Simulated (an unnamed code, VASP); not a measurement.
## One calculation of MgSe, two programs

```
Se Mg
1.0
     0.00000    2.72550    2.72550
     2.72550    0.00000    2.72550
     2.72550    2.72550    0.00000
Se Mg
1 1
Cartesian
  2.7255 2.7255 2.7255
  0.0000 0.0000 0.0000
```

Alike in both runs: task single point; functional PBE; k mesh 3 × 3 × 3; occupations fermi-dirac, width 0.02 eV; no spin polarisation.

|  | VASP | unnamed code |
| --- | --- | --- |
| version | VASP 6.6.1 | unnamed code |
| potentials or method | VASP PAW PBE potentials, release 64 (Se, Mg), cutoff 600 eV | all-electron LAPW, scalar-relativistic |

VASP gave:

* gap on the k mesh at the Fermi level (eV): 2.55
* least direct gap on the mesh (eV): 2.55
* pressure (GPa): 3.6

Task: Estimate the unnamed code's values.

Result: gap on the k mesh at the Fermi level (eV): 2.56; least direct gap on the mesh (eV): 2.56; pressure (GPa): 3.7.

The unnamed code ran all-electron here, and VASP with PAW potentials.

The k mesh is coarse, so the values compare programs but aren't converged.

Run times:

- unnamed code: 1.7 s of wall time on 1 thread of an Intel Xeon Platinum 8259CL (Skylake/Cascade Lake), started by `dft run input.yaml --threads 1 --pin off --max-ram 2560MiB --backend cpu --events-out ev --progress --plain --runs-dir out`.

Each time is that of a single run on a host shared with other jobs, which can slow it. A time includes anything else that the run computed. The unnamed code was a development build.
